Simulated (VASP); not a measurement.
Input of a VASP 6.6.1 run:

INCAR

```
PREC = Accurate ; ENCUT = 500
EDIFF = 1E-6 ; ISMEAR = 0
SIGMA = 0.2 ; LREAL = False
LASPH = True ; NELM = 120
ALGO = Normal ; ISIF = 2
LWAVE = False ; LCHARG = True
GGA = PE ; LELF = True
LVHAR = True ; NBANDS = 26
GGA_COMPAT = False
```

File KPOINTS:

```
Automatic mesh
0
Gamma
  5 4 2
```

File POSCAR:

```
Al2GaP3
1.0
    2.9172842375      0.0000000000      0.0000000000
    0.0000000000      4.5901669873      0.0000000000
    0.0000000000      0.0000000000      7.6123900535
Al Ga P
2 1 3
Direct
    0.0000000000      0.0000000000     -0.1163275368
    0.0000000000      0.5000000000      0.5782491524
    0.5000000000      0.0000000000      0.2852082740
    0.5000000000      0.5000000000      0.9292013667
    0.5000000000      0.5000000000      0.2197608394
    0.5000000000      0.0000000000      0.6039079144
```

Potentials or basis: VASP PAW PBE potentials, release 64 (Al, Ga_d, P).

Run with:

```console
$ cat potpaw_PBE.64/Al/POTCAR potpaw_PBE.64/Ga_d/POTCAR potpaw_PBE.64/P/POTCAR > POTCAR
$ mpirun -np 1 vasp_std > vasp.out
```

Q: What does it give for the largest force?

A: 0.053 eV/Å.

Q: Predict the band gap on the k mesh.

A: Zero (bands 17 and 18 overlap by 3.20 eV).

Forces in eV/Å, atoms in the order of the input:
```
Al   0.000  0.000 -0.053
Al   0.000  0.000  0.006
Ga   0.000  0.000  0.008
P    0.000  0.000  0.026
P    0.000  0.000 -0.029
P    0.000  0.000  0.043
```

Caveat: the k points lie up to 0.43 Å⁻¹ apart, too coarse for converged energies and pressures of a metal.

Time and hardware: the PBE single point behind this (6 atoms in its input) needed 45 s of wall time on one MPI rank of Intel Xeon 8481C. The host was shared with other jobs, which can slow a run.
